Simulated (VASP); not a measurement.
# MgSi26C27 (a cell with a defect) in VASP: electric field gradients with PBE

Aim: the electric field gradients of MgSi26C27 (a cell with a defect) with PBE.

Everything below comes from runs of VASP 6.6.1. Logs are shortened: lines on timing, memory, paths and dates and some standing lists are left out, and cuts for length are marked.

## (1) The cell of the first run

The cell holds a defect, 54 atoms: a = 9.245 Å, b = 9.245 Å, c = 9.245 Å, α = 60.00°, β = 60.00°, γ = 60.00°.

## (2) Electric field gradients, PBE

File INCAR:

```
ALGO = Normal
EDIFF = 1E-8
ENCUT = 520
GGA = PE
ISIF = 2
ISMEAR = -1
LASPH = T
LCHARG = F
LEFG = T
LREAL = Auto
LUSENCCL = F
LWAVE = F
NBANDS = 140
NELECT = 216.0
NELM = 80
PREC = Accurate
SIGMA = 0.01
```

File KPOINTS:

```
k-points
0
Gamma
  3 3 3
```

File POSCAR:

```
MgSi26C27
1.0
    0.0000000000      6.5370000000      6.5370000000
    6.5370000000      0.0000000000      6.5370000000
    6.5370000000      6.5370000000      0.0000000000
Mg Si C
1 26 27
Direct
    0.0000000000      0.0000000000      0.0000000000
    0.0000000000      0.0000000000      0.3333333333
    0.0000000000      0.0000000000      0.6666666667
    0.0000000000      0.3333333333      0.0000000000
    0.0000000000      0.3333333333      0.3333333333
    0.0000000000      0.3333333333      0.6666666667
    0.0000000000      0.6666666667      0.0000000000
    0.0000000000      0.6666666667      0.3333333333
    0.0000000000      0.6666666667      0.6666666667
    0.3333333333      0.0000000000      0.0000000000
    0.3333333333      0.0000000000      0.3333333333
    0.3333333333      0.0000000000      0.6666666667
    0.3333333333      0.3333333333      0.0000000000
    0.3333333333      0.3333333333      0.3333333333
    0.3333333333      0.3333333333      0.6666666667
    0.3333333333      0.6666666667      0.0000000000
    0.3333333333      0.6666666667      0.3333333333
    0.3333333333      0.6666666667      0.6666666667
    0.6666666667      0.0000000000      0.0000000000
    0.6666666667      0.0000000000      0.3333333333
    0.6666666667      0.0000000000      0.6666666667
    0.6666666667      0.3333333333      0.0000000000
    0.6666666667      0.3333333333      0.3333333333
    0.6666666667      0.3333333333      0.6666666667
    0.6666666667      0.6666666667      0.0000000000
    0.6666666667      0.6666666667      0.3333333333
    0.6666666667      0.6666666667      0.6666666667
    0.0833333333      0.0833333333      0.0833333333
    0.0833333333      0.0833333333      0.4166666667
    0.0833333333      0.0833333333      0.7500000000
    0.0833333333      0.4166666667      0.0833333333
    0.0833333333      0.4166666667      0.4166666667
    0.0833333333      0.4166666667      0.7500000000
    0.0833333333      0.7500000000      0.0833333333
    0.0833333333      0.7500000000      0.4166666667
    0.0833333333      0.7500000000      0.7500000000
    0.4166666667      0.0833333333      0.0833333333
    0.4166666667      0.0833333333      0.4166666667
    0.4166666667      0.0833333333      0.7500000000
    0.4166666667      0.4166666667      0.0833333333
    0.4166666667      0.4166666667      0.4166666667
    0.4166666667      0.4166666667      0.7500000000
    0.4166666667      0.7500000000      0.0833333333
    0.4166666667      0.7500000000      0.4166666667
    0.4166666667      0.7500000000      0.7500000000
    0.7500000000      0.0833333333      0.0833333333
    0.7500000000      0.0833333333      0.4166666667
    0.7500000000      0.0833333333      0.7500000000
    0.7500000000      0.4166666667      0.0833333333
    0.7500000000      0.4166666667      0.4166666667
    0.7500000000      0.4166666667      0.7500000000
    0.7500000000      0.7500000000      0.0833333333
    0.7500000000      0.7500000000      0.4166666667
    0.7500000000      0.7500000000      0.7500000000
```

Potentials or basis: VASP PAW PBE potentials, release 64 (Mg, Si, C).

The run is started by

```
cat potpaw_PBE.64/Mg/POTCAR potpaw_PBE.64/Si/POTCAR potpaw_PBE.64/C/POTCAR > POTCAR
mpirun -np 1 vasp_std > vasp.out
```

OUTCAR:

```text
EDIFF = 1E-8
   ENCUT = 520
   GGA = PE
   ISIF = 2
   ISMEAR = -1
   LASPH = T
   LREAL = Auto
   NELECT = 216.0
   NELM = 80
   PREC = Accurate

 ion  position               nearest neighbor table
   1  0.000  0.000  0.000-  28 1.89  30 1.89  34 1.89  46 1.89   7 3.08   8 3.08  10 3.08  12 3.08
                            16 3.08  19 3.08  20 3.08  22 3.08   2 3.08   3 3.08   4 3.08   6 3.08
   2  0.000  0.000  0.333-  28 1.89  29 1.89  35 1.89  47 1.89  10 3.08  11 3.08  17 3.08  20 3.08
                            23 3.08   1 3.08   4 3.08   5 3.08   8 3.08  21 3.08   9 3.08   3 3.08
   3  0.000  0.000  0.667-  30 1.89  29 1.89  36 1.89  48 1.89  12 3.08  18 3.08  19 3.08  21 3.08
                            24 3.08   1 3.08   6 3.08   7 3.08   9 3.08  11 3.08   5 3.08   2 3.08
   4  0.000  0.333  0.000-  28 1.89  31 1.89  33 1.89  49 1.89  10 3.08  13 3.08  15 3.08  22 3.08
                            23 3.08   1 3.08   2 3.08   5 3.08   6 3.08   9 3.08  25 3.08   7 3.08
   5  0.000  0.333  0.333-  29 1.89  31 1.89  50 1.89  32 1.89  14 3.08  23 3.08   2 3.08   4 3.08
                            11 3.08  13 3.08   3 3.08   7 3.08  24 3.08  26 3.08   6 3.08   8 3.08
   6  0.000  0.333  0.667-  30 1.89  32 1.89  33 1.89  51 1.89  15 3.08  22 3.08  24 3.08   1 3.08
                             3 3.08   4 3.08  12 3.08  14 3.08  27 3.08   8 3.08   9 3.08   5 3.08
   7  0.000  0.667  0.000-  34 1.89  31 1.89  36 1.89  52 1.89  16 3.08  18 3.08  19 3.08  25 3.08
                            26 3.08   1 3.08   3 3.08   8 3.08   9 3.08  13 3.08   5 3.08   4 3.08
   8  0.000  0.667  0.333-  32 1.89  34 1.89  35 1.89  53 1.89  17 3.08  20 3.08  26 3.08   1 3.08
                             2 3.08   7 3.08  16 3.08  14 3.08  27 3.08   5 3.08   9 3.08   6 3.08
   9  0.000  0.667  0.667-  36 1.89  35 1.89  33 1.89  54 1.89  25 3.08  27 3.08   3 3.08   7 3.08
[... 62 lines left out ...]
  53  0.750  0.750  0.417-   8 1.89  20 1.89  26 1.89  27 1.89
  54  0.750  0.750  0.750-  27 1.89  21 1.89  25 1.89   9 1.89

  LATTYP: Found a face centered cubic cell.
 ALAT       =    13.0740000000

  Lattice vectors:

 A1 = (   0.0000000000,   6.5370000000,   6.5370000000)
 A2 = (   6.5370000000,   0.0000000000,   6.5370000000)
 A3 = (   6.5370000000,   6.5370000000,   0.0000000000)

Analysis of symmetry for initial positions (statically):
=====================================================================
 Subroutine PRICEL returns:
 Original cell was already a primitive cell.

 Routine SETGRP: Setting up the symmetry group for a
 face centered cubic supercell.

 Subroutine GETGRP returns: Found 24 space group operations
 (whereof 24 operations were pure point group operations)
 out of a pool of 48 trial point group operations.

The static configuration has the point symmetry T_d .

Analysis of symmetry for dynamics (positions and initial velocities):
[... 749 lines left out ...]
  in kB      123.6758326    123.6758326    123.6758326     -0.0000000      0.0000000     -0.0000000
  external PRESSURE =     123.6758326 kB  Pullay stress =       0.0000000 kB

 VOLUME and BASIS-vectors are now :
 -----------------------------------------------------------------------------
  energy-cutoff  :      520.00
  volume of cell :      558.68
      direct lattice vectors                 reciprocal lattice vectors
     0.000000000  6.537000000  6.537000000    -0.076487685  0.076487685  0.076487685
     6.537000000  0.000000000  6.537000000     0.076487685 -0.076487685  0.076487685
     6.537000000  6.537000000  0.000000000     0.076487685  0.076487685 -0.076487685

 POSITION                                       TOTAL-FORCE (eV/Angst)
 -----------------------------------------------------------------------------------
      0.00000      0.00000      0.00000        -0.000000      0.000000      0.000000
      2.17900      2.17900      0.00000        -0.862601     -0.862601      1.104856
      4.35800      4.35800      0.00000         0.862601      0.862601      1.104856
      2.17900      0.00000      2.17900        -0.862601      1.104856     -0.862601
      4.35800      2.17900      2.17900        -0.221317      0.221317      0.221317
      6.53700      4.35800      2.17900        -1.104856      0.862601     -0.862601
[... 46 lines left out ...]
      7.62650      7.62650      9.80550         0.199478      0.199478     -0.339293
      9.80550      9.80550      9.80550        -0.000000      0.000000      0.000000
 -----------------------------------------------------------------------------------
    total drift:                                0.000001      0.000001      0.000001

  FREE ENERGIE OF THE ION-ELECTRON SYSTEM (eV)
  ---------------------------------------------------
  free  energy   TOTEN  =      -379.6103189427 eV

  energy  without entropy=     -379.6103189427  energy(sigma->0) =     -379.61031894

 Electric field gradients (V/A^2)
---------------------------------------------------------------------
 ion       V_xx      V_yy      V_zz      V_xy      V_xz      V_yz
---------------------------------------------------------------------
   1      -0.000    -0.000     0.000     0.000     0.000     0.000
   2       1.456     1.456    -2.912    -7.160     5.458     5.458
   3       1.456     1.456    -2.912    -7.160    -5.458    -5.458
   4       1.456    -2.912     1.456     5.458    -7.160     5.458
   5       0.000    -0.000    -0.000    -1.742    -1.742     1.742
   6      -2.912     1.456     1.456     5.458    -5.458     7.160
[... 46 lines left out ...]
  53       0.423     0.423    -0.846     1.349     0.946     0.946
  54      -0.000    -0.000    -0.000     0.001     0.001     0.001
---------------------------------------------------------------------

 Electric field gradients after diagonalization (V/A^2)
 (convention: |V_zz| > |V_xx| > |V_yy|)
----------------------------------------------------------------------
 ion       V_xx      V_yy      V_zz     asymmetry (V_yy - V_xx)/ V_zz
----------------------------------------------------------------------
   1      -0.000    -0.000     0.000       0.000
   2       8.616     3.536   -12.153       0.418
   3       8.616     3.536   -12.153       0.418
   4       8.616     3.536   -12.153       0.418
   5      -1.742    -1.742     3.483       0.000
   6       8.616     3.536   -12.153       0.418
[... 46 lines left out ...]
  53      -1.408    -0.926     2.335       0.206
  54      -0.001    -0.001     0.001       0.000
----------------------------------------------------------------------

           NMR quadrupolar parameters

 Cq : quadrupolar parameter    Cq=e*Q*V_zz/h
 eta: asymmetry parameters     (V_yy - V_xx)/ V_zz
 Q  : nuclear electric quadrupole moment in mb (millibarn)
----------------------------------------------------------------------
 ion       Cq(MHz)       eta       Q (mb)
----------------------------------------------------------------------
   1       0.000       0.000       1.000
   2      -0.029       0.418       1.000
   3      -0.029       0.418       1.000
   4      -0.029       0.418       1.000
   5       0.008       0.000       1.000
   6      -0.029       0.418       1.000
[... 46 lines left out ...]
  53       0.006       0.206       1.000
  54       0.000       0.000       1.000
----------------------------------------------------------------------
```

Run time: 3.1 min. Hardware: 1 × NVIDIA H100 80GB with 1 thread of Intel Xeon Platinum 8481C at 2.70GHz (Sapphire Rapids), shared host; peak memory 1.6 GiB.

What came out:

* Free energy: -379.6103 eV
* Largest force: 4.642 eV/Å
* Largest electric field gradient by atom: Mg -0.0; Si -12.2, +3.5, +2.7, -2.3 (each value once); C -25.1, -5.9, +2.3, -0.1, -0.0 (each value once) V/Å²

Forces on the atoms (eV/Å):
```
Mg   0.000  0.000  0.000
Si  -0.863 -0.863  1.105
Si   0.863  0.863  1.105
Si  -0.863  1.105 -0.863
Si  -0.221  0.221  0.221
Si  -1.105  0.863 -0.863
Si   0.863  1.105  0.863
Si  -1.105 -0.863  0.863
Si  -0.167  0.167  0.167
Si   1.105 -0.863 -0.863
Si   0.221 -0.221  0.221
Si   0.863 -1.105 -0.863
Si   0.221  0.221 -0.221
Si  -0.221 -0.221 -0.221
Si   0.000  0.000 -0.339
Si   0.863 -0.863 -1.105
Si   0.000 -0.339  0.000
Si   0.339  0.000  0.000
Si   1.105  0.863  0.863
Si  -0.863 -1.105  0.863
Si   0.167 -0.167  0.167
Si  -0.863  0.863 -1.105
Si  -0.339  0.000  0.000
Si   0.000  0.339  0.000
Si   0.167  0.167 -0.167
Si   0.000  0.000  0.339
Si  -0.167 -0.167 -0.167
C    2.680  2.680  2.680
C    0.000  0.000 -0.356
C   -2.680 -2.680  2.680
C    0.000 -0.356  0.000
C    0.356  0.000  0.000
C    0.199 -0.199  0.339
C   -2.680  2.680 -2.680
C    0.199  0.339 -0.199
C   -0.339 -0.199 -0.199
C   -0.356  0.000  0.000
C    0.000  0.356  0.000
C   -0.199  0.199  0.339
C    0.000  0.000  0.356
C    0.073  0.073  0.073
C   -0.073 -0.073  0.073
C   -0.199  0.339  0.199
C   -0.073  0.073 -0.073
C   -0.339  0.199  0.199
C    2.680 -2.680 -2.680
C    0.339  0.199 -0.199
C   -0.199 -0.339 -0.199
C    0.339 -0.199  0.199
C    0.073 -0.073 -0.073
C    0.199 -0.339  0.199
C   -0.199 -0.199 -0.339
C    0.199  0.199 -0.339
C    0.000  0.000  0.000
```

Electric field gradients, principal values (V/Å²):
```tsv
atom	least	middle	greatest (by size)
1 Mg	0.000	0.000	0.000
2 Si	3.536	8.616	-12.153
3 Si	3.536	8.616	-12.153
4 Si	3.536	8.616	-12.153
5 Si	-1.742	-1.742	3.483
6 Si	3.536	8.616	-12.153
7 Si	3.536	8.616	-12.153
8 Si	3.536	8.616	-12.153
9 Si	-1.343	-1.343	2.686
10 Si	3.536	8.616	-12.153
11 Si	-1.742	-1.742	3.483
12 Si	3.536	8.616	-12.153
13 Si	-1.742	-1.742	3.483
14 Si	-1.742	-1.742	3.483
15 Si	0.188	2.112	-2.300
16 Si	3.536	8.616	-12.153
17 Si	0.188	2.112	-2.300
18 Si	0.188	2.112	-2.300
19 Si	3.536	8.616	-12.153
20 Si	3.536	8.616	-12.153
21 Si	-1.343	-1.343	2.686
22 Si	3.536	8.616	-12.153
23 Si	0.188	2.112	-2.300
24 Si	0.188	2.112	-2.300
25 Si	-1.343	-1.343	2.686
26 Si	0.188	2.112	-2.300
27 Si	-1.343	-1.343	2.686
28 C	12.544	12.544	-25.087
29 C	2.085	3.836	-5.921
30 C	12.544	12.544	-25.088
31 C	2.085	3.836	-5.921
32 C	2.085	3.836	-5.921
33 C	-0.925	-1.409	2.334
34 C	12.544	12.544	-25.088
35 C	-0.925	-1.409	2.334
36 C	-0.926	-1.408	2.334
37 C	2.085	3.836	-5.921
38 C	2.085	3.836	-5.921
39 C	-0.925	-1.409	2.334
40 C	2.085	3.836	-5.921
41 C	0.033	0.033	-0.067
42 C	0.034	0.034	-0.068
43 C	-0.925	-1.409	2.334
44 C	0.034	0.034	-0.068
45 C	-0.926	-1.408	2.335
46 C	12.544	12.544	-25.088
47 C	-0.925	-1.409	2.334
48 C	-0.926	-1.408	2.334
49 C	-0.925	-1.409	2.334
50 C	0.034	0.034	-0.068
51 C	-0.926	-1.408	2.335
52 C	-0.926	-1.408	2.334
53 C	-0.926	-1.408	2.335
54 C	-0.001	-0.001	0.001
```

Caveat: the cell carries a net charge on a neutralising background, which shifts energy and pressure; the cell is charged against a uniform background, so pressure and absolute levels hang on convention; without QUAD_EFG the Cq values of the log hold for a quadrupole moment of 1 mb, not for the nuclei.
